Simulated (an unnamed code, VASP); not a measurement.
**WSe2 in VASP and in the unnamed code**

File INCAR:

```
SYSTEM = WSe2
  PREC = Accurate
  ENCUT = 520
  EDIFF = 1E-7
  ISMEAR = 0
  SIGMA = 0.05
  LREAL = .FALSE.
  LASPH = .TRUE.
  NELM = 80
  ALGO = Normal
  ISIF = 2
  LWAVE = .FALSE.
  LCHARG = .FALSE.
  GGA = PS
  NBANDS = 35
```

The input KPOINTS:

```
Automatic mesh
0
G
  9 9 2
  0 0 0
```

Contents of POSCAR:

```
WSe2
1.0
   -3.2711504052      0.0000000000      0.0000000000
   -1.6355752026     -2.8328993505      0.0000000000
   -0.9813451216      0.0000000000     13.2206689562
W Se
2 4
Direct
    0.1083333333      0.3333333333      0.7500000000
    0.5916666667      0.6666666667      0.2500000000
    0.2963174790      0.3333333333      0.1233861811
    0.4796508123      0.6666666667      0.6233861811
    0.2203491877      0.3333333333      0.3766138189
    0.4036825210      0.6666666667      0.8766138189
```

Input for the unnamed code:

```yaml
crystal:
  lattice:
    - [-3.2711504052, 0.0, 0.0]
    - [-1.6355752026, -2.8328993505, 0.0]
    - [-0.9813451216, 0.0, 13.2206689562]
  atoms:
    - { symbol: W, position: [0.1083333333, 0.3333333333, 0.75] }
    - { symbol: W, position: [0.5916666667, 0.6666666667, 0.25] }
    - { symbol: Se, position: [0.296317479, 0.3333333333, 0.1233861811] }
    - { symbol: Se, position: [0.4796508123, 0.6666666667, 0.6233861811] }
    - { symbol: Se, position: [0.2203491877, 0.3333333333, 0.3766138189] }
    - { symbol: Se, position: [0.403682521, 0.6666666667, 0.8766138189] }
basis:
  ecutwfc: 420
kpoints:
  mp_grid: { grid: [9, 9, 2] }
hamiltonian:
  xc: pbesol
scf:
  occupations: { method: gaussian, width: 0.05 }
output:
  forces: true
  stress: true
  eigenvalues: true
```

Alike in both runs: task single point; functional PBEsol; k mesh 9 × 9 × 2; occupations gaussian, width 0.05 eV; no spin polarisation.

|  | VASP | unnamed code |
| --- | --- | --- |
| version | VASP 6.6.1 | unnamed code |
| potentials or method | VASP PAW PBE potentials, release 64 (W_sv, Se) | scalar-relativistic, plane waves, PAW |
| plane-wave cutoff (eV) | 520 | 420 |
| valence electrons in the cell | 52 | 92 |

|  | VASP | unnamed code | unnamed code less VASP |
| --- | --- | --- | --- |
| gap on the k mesh at the Fermi level (eV) | 1.11 | 1.11 | +0.005 |
| least direct gap on the mesh (eV) | 1.61 | 1.61 | +0.004 |
| pressure (GPa) | 0.7 | 0.3 | -0.42 |
| traceless stress, the component that is largest in VASP (GPa) | 0.46 | 0.36 | -0.101 |
| rms of the force components (eV/Å) | 0.035 | 0.041 | +0.0059 |

VASP's potentials were made for PBE, not for PBEsol. Atom by atom the forces differ by 0.029 eV/Å (rms over components). VASP's potentials hold 52 valence electrons a cell and the unnamed code's 92, so a difference there can come from the potentials and not from the codes.

Neither program's run includes spin-orbit coupling.

Cost of the runs:

- unnamed code: 18 s of wall time on 2 threads of an AMD EPYC 7R43 (Zen 3), started by `dft run input.yaml --threads 2 --pin off --max-ram 5120MiB --backend cpu --events-out ev --progress --plain --runs-dir out`.

Each time is that of a single run on a host shared with other jobs, which can slow it. A time includes anything else that the run computed. The unnamed code was a development build. These times show the scale of the cost.
